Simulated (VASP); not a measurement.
# Al (a cell with a defect) in VASP: notebook, part 2 of 2

VASP 6.6.1. Earlier steps stand in the parts before.

### Step 5. Single point, PBE

INCAR reads:

```
ALGO = Normal
EDIFF = 1E-6
ENCUT = 520
GGA = PE
ISIF = 2
ISMEAR = 0
LASPH = True
LCHARG = False
LREAL = Auto
LWAVE = False
NBANDS = 68
NELM = 80
PREC = Accurate
SIGMA = 0.15
```

KPOINTS reads:

```
k-points
0
Gamma
  2 2 2
```

POSCAR reads:

```
Al
1.0
    8.1000000000      0.0000000000      0.0000000000
    0.0000000000      8.1000000000      0.0000000000
    0.0000000000      0.0000000000      8.1000000000
Al
31
Direct
    0.5002851852      0.0005930864     -0.0008070370
    0.7489737037      0.2493492593     -0.0005839506
    0.7484537037      0.0005798765      0.2514006173
    0.0000772840      0.0004407407     -0.0004523457
    0.2512546914      0.2493476543     -0.0004729630
    0.5000422222      0.5003682716     -0.0005770370
    0.7489376543      0.7517460494     -0.0005965432
    0.2520320988      0.0006549383      0.2512513580
    0.5001855556      0.2487619753      0.2513480247
    0.7489365432      0.5006200000      0.2504248148
    0.5000590123      0.0004158025      0.4993743210
    0.7483460494      0.2486376543      0.4994282716
    0.7483523457      0.0004801235      0.7475676543
    0.2512828395      0.7517632099     -0.0006188889
    0.0003565432      0.2495582716      0.2504281481
    0.2512564198      0.5005581481      0.2503860494
    0.5000737037      0.7523723457      0.2511827160
    0.0001864198      0.0005769136      0.4994454321
    0.2519901235      0.2486600000      0.4993949383
    0.5001927160      0.5006798765      0.4992883951
    0.7482354321      0.7523580247      0.4993009877
    0.2520762963      0.0005238272      0.7477848148
    0.5001619753      0.2487762963      0.7475543210
    0.7489440741      0.5006412346      0.7484034568
    0.0000960494      0.7516861728      0.2505167901
    0.0001912346      0.5005464198      0.4994539506
    0.2519995062      0.7524258025      0.4992232099
    0.0001716049      0.2492429630      0.7484625926
    0.2513122222      0.5006564198      0.7482779012
    0.4999819753      0.7523496296      0.7475970370
    0.0001609877      0.7516882716      0.7482772840
```

Potentials or basis: VASP PAW PBE potentials, release 64 (Al).

The run is started by

```console
> cat potpaw_PBE.64/Al/POTCAR > POTCAR
> mpirun -np 1 vasp_std > vasp.out
```

OUTCAR:

```text
EDIFF = 1E-6
   ENCUT = 520
   GGA = PE
   ISIF = 2
   ISMEAR = 0
   LASPH = True
   LREAL = Auto
   NELM = 80
   PREC = Accurate

 ion  position               nearest neighbor table
   1  0.500  0.001  0.999-   2 2.85   7 2.85   5 2.85  14 2.85  22 2.86  13 2.86  23 2.86  30 2.86
                            17 2.87   8 2.87   9 2.87   3 2.87
   2  0.749  0.249  0.999-   1 2.85   6 2.86   4 2.86  23 2.87  13 2.87   9 2.87   3 2.87  28 2.88
                            10 2.88  24 2.88  15 2.88
   3  0.748  0.001  0.251-  12 2.84  21 2.84  11 2.84   9 2.84  17 2.84  18 2.86   1 2.87  25 2.87
                             2 2.87   7 2.87  15 2.87   4 2.88
   4  0.000  0.000  1.000-  25 2.86   7 2.86  14 2.86  28 2.86  15 2.86   2 2.86  31 2.86   5 2.86
                             3 2.88   8 2.88  13 2.89  22 2.89
   5  0.251  0.249  1.000-   1 2.85   6 2.86   4 2.86   8 2.87  22 2.87   9 2.87  23 2.87  15 2.87
                            16 2.88  28 2.88  29 2.88
   6  0.500  0.500  0.999-  16 2.86   5 2.86  29 2.86  10 2.86  24 2.86   2 2.86  14 2.86   7 2.87
                            23 2.88   9 2.88  17 2.89  30 2.89
   7  0.749  0.752  0.999-   1 2.85   4 2.86   6 2.87  13 2.87  17 2.87  30 2.87   3 2.87  24 2.88
                            10 2.88  25 2.88  31 2.88
[... 286 lines left out ...]
      5      -1.1851      2.00000
      6      -1.1850      2.00000
[... 477 lines left out ...]
     57      10.9988      0.00000
     58      11.0709      0.00000
 [bands above 58 left out]

------------------------ aborting loop because EDIFF is reached ----------------------------------------

  FORCE on cell =-STRESS in cart. coord.  units (eV):
  Direction    XX          YY          ZZ          XY          YZ          ZX
  --------------------------------------------------------------------------------------
  -------------------------------------------------------------------------------------
  Total       -1.9908260     -1.9897534     -1.9800418     -0.0025150     -0.0016670      0.0027496
  in kB       -6.0019010     -5.9986675     -5.9693890     -0.0075822     -0.0050256      0.0082894
  external PRESSURE =      -5.9899858 kB  Pullay stress =       0.0000000 kB

 VOLUME and BASIS-vectors are now :
 -----------------------------------------------------------------------------
  energy-cutoff  :      520.00
  volume of cell :      531.44
      direct lattice vectors                 reciprocal lattice vectors
     8.100000000  0.000000000  0.000000000     0.123456790  0.000000000  0.000000000
     0.000000000  8.100000000  0.000000000     0.000000000  0.123456790  0.000000000
     0.000000000  0.000000000  8.100000000     0.000000000  0.000000000  0.123456790

 POSITION                                       TOTAL-FORCE (eV/Angst)
 -----------------------------------------------------------------------------------
      4.05231      0.00480      8.09346        -0.001489      0.002316      0.003796
      6.06669      2.01973      8.09527         0.000721     -0.000077      0.000381
      6.06247      0.00470      2.03635        -0.010366      0.000637      0.003815
      0.00063      0.00357      8.09634         0.001469      0.003070     -0.002573
      2.03516      2.01972      8.09617         0.003811     -0.000317     -0.004034
      4.05034      4.05298      8.09533         0.001303      0.004856     -0.003969
[... 23 lines left out ...]
      4.04985      6.09403      6.05554         0.004238      0.004868     -0.004685
      0.00130      6.08867      6.06105        -0.000250     -0.001586      0.002204
 -----------------------------------------------------------------------------------
    total drift:                                0.017024      0.054101     -0.062273

  FREE ENERGIE OF THE ION-ELECTRON SYSTEM (eV)
  ---------------------------------------------------
  free  energy   TOTEN  =      -114.8340551184 eV

  energy  without entropy=     -114.5215660663  energy(sigma->0) =     -114.67781059
```

It took 7.5 min on 1 thread of Oxide Virtual Turin-like, shared host; peak memory 0.51 GiB.

What came out:

```yaml
Free_energy: -114.8341 eV
Pressure: -0.6 GPa
Largest_force: 0.013 eV/Å
Band_gap_on_the_k_mesh: zero (an odd number of electrons rules out a gap without spin polarisation)
```

Forces in eV/Å, atoms in the order of the input:
```
Al  -0.001  0.002  0.004
Al   0.001  0.000  0.000
Al  -0.010  0.001  0.004
Al   0.001  0.003 -0.003
Al   0.004  0.000 -0.004
Al   0.001  0.005 -0.004
Al  -0.001 -0.003 -0.001
Al   0.005 -0.003  0.005
Al   0.001 -0.011  0.007
Al   0.001 -0.001  0.002
Al   0.002  0.006 -0.002
Al  -0.005 -0.003 -0.001
Al  -0.007 -0.001 -0.004
Al  -0.001 -0.003  0.002
Al  -0.005 -0.003  0.004
Al   0.001  0.002  0.003
Al   0.001  0.007  0.003
Al   0.002  0.003 -0.004
Al   0.006 -0.004  0.003
Al  -0.001 -0.001 -0.001
Al  -0.003  0.005  0.003
Al   0.003  0.001 -0.008
Al  -0.002 -0.007 -0.004
Al   0.002 -0.001 -0.001
Al   0.003  0.000  0.001
Al  -0.001  0.001 -0.003
Al   0.002  0.003  0.003
Al   0.001  0.004 -0.003
Al  -0.003 -0.004  0.001
Al   0.004  0.005 -0.005
Al   0.000 -0.002  0.002
```

Caveat: the k points lie up to 0.39 Å⁻¹ apart, too coarse for converged energies and pressures of a metal.
